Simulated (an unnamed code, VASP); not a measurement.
Two plane-wave programs on Fe2Ni

Contents of INCAR:

```
  ALGO = Fast
  EDIFF = 1E-6
  ENCUT = 520
  GGA = PE
  ISIF = 2
  ISMEAR = 0
  ISPIN = 2
  LASPH = True
  LCHARG = False
  LMAXMIX = 4
  LORBIT = 11
  LREAL = False
  LWAVE = False
  MAGMOM = 4 4 2
  NBANDS = 24
  NELM = 150
  PREC = Accurate
  SIGMA = 0.1
```

KPOINTS

```
k-points
0
Gamma
  6 6 6
```

The input POSCAR:

```
Fe2Ni
1.0
   -1.4874337100      2.4881119400      2.5092253600
    1.4874337100     -2.4881119400      2.5092253600
    1.4874337100      2.4881119400     -2.5092253600
Fe Ni
2 1
Direct
    0.2911019400      0.5000000000      0.7911019400
    0.7088980600      0.5000000000      0.2088980600
    0.0000000000      0.0000000000      0.0000000000
```

Input for the unnamed code:

```yaml
crystal:
  lattice:
    - [-1.48743371, 2.48811194, 2.50922536]
    - [1.48743371, -2.48811194, 2.50922536]
    - [1.48743371, 2.48811194, -2.50922536]
  atoms:
    - { symbol: Fe, position: [0.29110194, 0.5, 0.79110194], spin: 4.0 }
    - { symbol: Fe, position: [0.70889806, 0.5, 0.20889806], spin: 4.0 }
    - { symbol: Ni, position: [0.0, 0.0, 0.0], spin: 2.0 }
basis:
  ecutwfc: 420
kpoints:
  mp_grid: { grid: [6, 6, 6] }
hamiltonian:
  xc: pbe
scf:
  occupations: { method: gaussian, width: 0.1 }
  lower_state_search: "off"
output:
  forces: true
  stress: true
  eigenvalues: true
  populations: true
magnetization:
  spin_polarized: true
```

Alike in both runs: task single point; functional PBE; k mesh 6 × 6 × 6; occupations gaussian, width 0.1 eV; collinear spin.

|  | VASP | unnamed code |
| --- | --- | --- |
| version | VASP 6.6.1 | unnamed code |
| potentials or method | VASP PAW PBE potentials, release 64 (Fe, Ni), cutoff 520 eV | scalar-relativistic, plane waves, PAW |
| valence electrons in the cell | 26 | 50 |

The unnamed code gave:

| Item | Value |
| --- | --- |
| gap on the k mesh at the Fermi level (eV) | none |
| rms of the force components (eV/Å) | 0.860 |
| net moment per atom (μB) | 1.88 |
| size of the moment on the site where the two differ most (μB) | 2.32 |

Question: What did VASP give for the same quantities?

Answer: gap on the k mesh at the Fermi level (eV): none; rms of the force components (eV/Å): 0.873; net moment per atom (μB): 1.88; size of the moment on the site where the two differ most (μB): 2.43.

Site moments also hang on the region over which each program counts them. Atom by atom the forces differ by 0.012 eV/Å (rms over components). A gap of «none» marks a metal or a gap that the smearing closes. With one functional, cell and mesh, what is left measures potentials, basis and numerics. VASP's potentials hold 26 valence electrons a cell and the unnamed code's 50, so a difference there can come from the potentials and not from the codes.

The k mesh is coarse, so the values compare programs but aren't converged.

Cost of the runs:

- unnamed code: 5.4 s of wall time on 4 threads of an Intel Xeon at 2.7 GHz, started by `dft run input.yaml --threads 4 --pin off --max-ram 8192MiB --backend cpu --events-out ev --progress --plain --runs-dir out`.

Each run was timed once on a host shared with other jobs, which can slow it. A time includes anything else that the run computed. The unnamed code was a development build.
